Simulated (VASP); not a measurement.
A run of VASP 6.6.1 is set up as follows.

File POSCAR:

```
Ir
1.0
    2.7292665802      0.0000000000      0.0000000000
   -1.3646332901      2.3636141922      0.0000000000
    0.0000000000      0.0000000000      8.8434814990
Ir
4
Direct
    0.6666666667      0.3333333333      0.3750000000
    0.6666666667      0.3333333333      0.8750000000
    0.3333333333      0.6666666667      0.1250000000
    0.3333333333      0.6666666667      0.6250000000
```

INCAR.step1

```
SYSTEM = Ir
  ALGO = Normal
  EDIFF = 1E-5
  ENCUT = 620
  GGA = PE
  GGA_COMPAT = .False.
  ISMEAR = 0
  LASPH = .True.
  LCHARG = .False.
  LREAL = .False.
  LWAVE = .True.
  NBANDS = 42
  NELM = 120
  PREC = Accurate
  SIGMA = 0.15
```

Contents of INCAR.step2:

```
SYSTEM = Ir
  ALGO = Normal
  EDIFF = 1E-6
  ENCUT = 620
  GGA_COMPAT = .False.
  ISIF = 2
  ISMEAR = 0
  ISTART = 1
  LASPH = .True.
  LCHARG = .False.
  LMIXTAU = .True.
  LREAL = .False.
  LWAVE = .False.
  METAGGA = R2SCAN
  NBANDS = 42
  NELM = 120
  PREC = Accurate
  SIGMA = 0.15
```

The input KPOINTS:

```
k-points
0
Gamma
  12 12 4
  0 0 0
```

Potentials or basis: VASP PAW PBE potentials, release 64 (Ir_sv_GW).

Launch:

```console
$ cat potpaw_PBE.64/Ir_sv_GW/POTCAR > POTCAR
$ cp INCAR.step1 INCAR
$ mpirun -np 1 vasp_std > vasp.out
$ cp INCAR.step2 INCAR
$ mpirun -np 1 vasp_std > vasp.out
```

(1) Predict the band gap on the k mesh.

(2) What does it give for the pressure?

Results:

(1) zero (bands 34 and 35 overlap by 2.74 eV).

(2) -0.9 GPa.

Caveat: the PAW data sets were made with another functional, which shifts forces and pressure a little; spin-orbit coupling is left out, which moves the levels of the heavy elements.

Timing: the r2SCAN single point behind this (4 atoms in its input) took 8 min of wall time on one MPI rank of Intel Xeon Platinum 8259CL (Skylake/Cascade Lake). The host was shared with other jobs.
